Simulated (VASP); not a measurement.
# BN in VASP: a series of runs, part 2 of 2

VASP 6.6.1. Earlier steps stand in the parts before.

**3. Single point, HSE06**

POSCAR reads:

```
BN
1.0
    1.8028980000     -1.8028980000      0.0000000000
    0.0000000000      0.0000000000      3.6057950000
  -22.7141210000    -22.7141210000      0.0000000000
B N
16 16
Direct
    0.9985470000      0.0052210000      0.6784570000
    0.9985680000      0.0048250000      0.5196240000
    0.9985870000      0.0046680000      0.3608980000
    0.9985940000      0.9533680000      0.2089360000
    0.9985410000      0.0025120000      0.7594020000
    0.9985570000      0.0048760000      0.5989980000
    0.9985780000      0.0048230000      0.4402520000
    0.9985930000      0.0029870000      0.2818820000
    0.4985330000      0.4533500000      0.7906310000
    0.4985520000      0.5046460000      0.6386680000
    0.4985730000      0.5048330000      0.4799420000
    0.4985900000      0.5052390000      0.3211100000
    0.4985430000      0.5029700000      0.7176840000
    0.4985620000      0.5048040000      0.5593130000
    0.4985830000      0.5049010000      0.4005680000
    0.4985940000      0.5025270000      0.2401650000
    0.9985350000      0.2690240000      0.7973380000
    0.9985520000      0.2547900000      0.6386590000
    0.9985740000      0.2548560000      0.4799370000
    0.9985930000      0.2551880000      0.3211400000
    0.9985430000      0.2538010000      0.7180070000
    0.9985630000      0.2548360000      0.5593050000
    0.9985850000      0.2549200000      0.4005580000
    0.9985960000      0.2596110000      0.2409060000
    0.4985410000      0.7595980000      0.7586600000
    0.4985560000      0.7548940000      0.5990090000
    0.4985800000      0.7548570000      0.4402610000
    0.4985940000      0.7538160000      0.2815600000
    0.4985460000      0.7551720000      0.6784270000
    0.4985680000      0.7548480000      0.5196300000
    0.4985890000      0.7548120000      0.3609080000
    0.4985930000      0.7690410000      0.2022280000
```

INCAR.step1 reads:

```
ALGO = Normal
EDIFF = 1E-5
ENCUT = 520
GGA = PE
ISIF = 2
ISMEAR = -1
LASPH = T
LCHARG = F
LREAL = Auto
LUSENCCL = F
LWAVE = T
NBANDS = 86
NELM = 100
PREC = Accurate
SIGMA = 0.05
```

INCAR.step2 reads:

```
ALGO = Normal
EDIFF = 1E-7
ENCUT = 520
GGA = PE
HFSCREEN = 0.2079
ISIF = 2
ISMEAR = -1
ISTART = 1
LASPH = T
LCHARG = F
LHFCALC = T
LREAL = Auto
LUSENCCL = F
LWAVE = F
NBANDS = 86
NELM = 100
PREC = Accurate
PRECFOCK = Fast
SIGMA = 0.05
```

KPOINTS reads:

```
k-points
0
Gamma
  4 3 1
```

Potentials or basis: VASP PAW PBE potentials, release 64 (B, N).

Command:

```bash
$ cat potpaw_PBE.64/B/POTCAR potpaw_PBE.64/N/POTCAR > POTCAR
$ cp INCAR.step1 INCAR
$ mpirun -np 1 vasp_std > vasp.out
$ cp INCAR.step2 INCAR
$ mpirun -np 1 vasp_std > vasp.out
```

OUTCAR:

```text
EDIFF = 1E-7
   ENCUT = 520
   GGA = PE
   HFSCREEN = 0.2079
   ISIF = 2
   ISMEAR = -1
   ISTART = 1
   LASPH = T
   LHFCALC = T
   LREAL = Auto
   NELM = 100
   PREC = Accurate
   PRECFOCK = Fast

 ion  position               nearest neighbor table
   1  0.999  0.005  0.678-  21 1.55  29 1.56  29 1.56  18 1.56
   2  0.999  0.005  0.520-  22 1.56  30 1.56  30 1.56  19 1.56
   3  0.999  0.005  0.361-  31 1.56  31 1.56  23 1.56  20 1.56
   4  0.999  0.953  0.209-  32 1.45  32 1.45  24 1.51
   5  0.999  0.003  0.759-  25 1.55  25 1.55  17 1.55  21 1.61
   6  0.999  0.005  0.599-  18 1.56  26 1.56  26 1.56  22 1.56
   7  0.999  0.005  0.440-  27 1.56  27 1.56  19 1.56  23 1.56
   8  0.999  0.003  0.282-  20 1.55  28 1.56  28 1.56  24 1.61
   9  0.499  0.453  0.791-  17 1.45  17 1.45  25 1.51
  10  0.499  0.505  0.639-  18 1.56  18 1.56  26 1.56  29 1.56
  11  0.499  0.505  0.480-  27 1.56  19 1.56  19 1.56  30 1.56
  12  0.499  0.505  0.321-  28 1.55  20 1.56  20 1.56  31 1.56
  13  0.499  0.503  0.718-  29 1.55  21 1.56  21 1.56  25 1.61
  14  0.499  0.505  0.559-  22 1.56  22 1.56  30 1.56  26 1.56
[... 262 lines left out ...]
  band No.  band energies     occupation
      1     -20.8427      2.00000
      2     -20.6421      2.00000
      3     -20.3230      2.00000
      4     -19.8936      2.00000
      5     -19.3551      2.00000
      6     -18.7046      2.00000
[... 542 lines left out ...]
     75      11.7489      0.00000
     76      11.7491      0.00000
 [bands above 76 left out]

------------------------ aborting loop because EDIFF is reached ----------------------------------------

  FORCE on cell =-STRESS in cart. coord.  units (eV):
  Direction    XX          YY          ZZ          XY          YZ          ZX
  --------------------------------------------------------------------------------------
  -------------------------------------------------------------------------------------
  Total       -3.8981432     -3.8908852     -1.4201729      1.1377764      0.0002456     -0.0013027
  in kB      -21.1480462    -21.1086704     -7.7046634      6.1726180      0.0013322     -0.0070676
  external PRESSURE =     -16.6537933 kB  Pullay stress =       0.0000000 kB

 VOLUME and BASIS-vectors are now :
 -----------------------------------------------------------------------------
  energy-cutoff  :      520.00
  volume of cell :      295.32
      direct lattice vectors                 reciprocal lattice vectors
     1.802898000 -1.802898000  0.000000000     0.277331274 -0.277331274  0.000000000
     0.000000000  0.000000000  3.605795000     0.000000000  0.000000000  0.277331351
   -22.714121000-22.714121000  0.000000000    -0.022012738 -0.022012738  0.000000000

 POSITION                                       TOTAL-FORCE (eV/Angst)
 -----------------------------------------------------------------------------------
    -13.61028    -17.21083      0.01883        -0.001884     -0.001906     -0.022223
    -10.00249    -13.60312      0.01740         0.000793      0.000818     -0.022567
     -6.39713     -9.99783      0.01683        -0.001880     -0.003174     -0.021150
     -2.94543     -6.54616      3.43765         0.002585      0.003388     -0.058633
    -15.44888    -19.04942      0.00906         0.003787      0.003564     -0.033841
    -11.80542    -15.40601      0.01758         0.001276      0.001951     -0.022973
[... 24 lines left out ...]
     -7.29880     -9.09661      2.72170         0.001911      0.002022      0.021558
     -3.69452     -5.49234      2.77300        -0.069024     -0.068824      0.133044
 -----------------------------------------------------------------------------------
    total drift:                                0.000007     -0.001332     -0.002862

  FREE ENERGIE OF THE ION-ELECTRON SYSTEM (eV)
  ---------------------------------------------------
  free  energy   TOTEN  =      -321.6201000974 eV

  energy  without entropy=     -321.6201000973  energy(sigma->0) =     -321.62010010
```

OUTCAR.step1:

```text
EDIFF = 1E-5
   ENCUT = 520
   GGA = PE
   ISIF = 2
[... 853 lines left out ...]
    -15.44888    -19.04942      0.00906        -0.027182     -0.027401     -0.056408
    -11.80542    -15.40601      0.01758         0.002187      0.002880     -0.023153
[... 24 lines left out ...]
     -7.29880     -9.09661      2.72170         0.001363      0.001441      0.022516
     -3.69452     -5.49234      2.77300         0.128165      0.128327      0.025475
 -----------------------------------------------------------------------------------
    total drift:                                0.000096     -0.001652      0.001487

  FREE ENERGIE OF THE ION-ELECTRON SYSTEM (eV)
  ---------------------------------------------------
  free  energy   TOTEN  =      -275.7334359164 eV

  energy  without entropy=     -275.7334359164  energy(sigma->0) =     -275.73343592
```

It took 6.8 min on 1 × NVIDIA H100 80GB with 1 thread of Intel Xeon 8481C, shared host; peak memory 1.2 GiB.

Results:

```
Free energy            : -321.6201 eV
Largest force          : 0.165 eV/Å
Band gap on the k mesh : 3.94 eV (least direct gap 4.52 eV)
```

Forces on the atoms (eV/Å):
```
B   -0.002 -0.002 -0.022
B    0.001  0.001 -0.023
B   -0.002 -0.003 -0.021
B    0.003  0.003 -0.059
B    0.004  0.004 -0.034
B    0.001  0.002 -0.023
B    0.000 -0.001 -0.023
B   -0.010 -0.011 -0.004
B   -0.002 -0.002 -0.059
B    0.000  0.001 -0.020
B    0.000  0.000 -0.021
B    0.001  0.001 -0.021
B    0.009  0.009 -0.004
B   -0.001 -0.001 -0.021
B   -0.001  0.000 -0.023
B   -0.003 -0.004 -0.034
N    0.068  0.068  0.133
N   -0.001 -0.001  0.022
N    0.000  0.000  0.022
N    0.000  0.001  0.015
N    0.012  0.012  0.019
N   -0.001  0.000  0.023
N    0.001  0.000  0.019
N   -0.004 -0.004 -0.047
N    0.004  0.004 -0.048
N    0.000  0.001  0.020
N    0.000  0.001  0.022
N   -0.012 -0.012  0.019
N    0.000  0.000  0.015
N    0.001  0.001  0.022
N    0.002  0.002  0.022
N   -0.069 -0.069  0.133
```

Caveat: the k points lie up to 0.62 Å⁻¹ apart; there is no dipole correction, which matters where the two faces differ; the PAW data sets were made with another functional, which shifts forces and pressure a little.
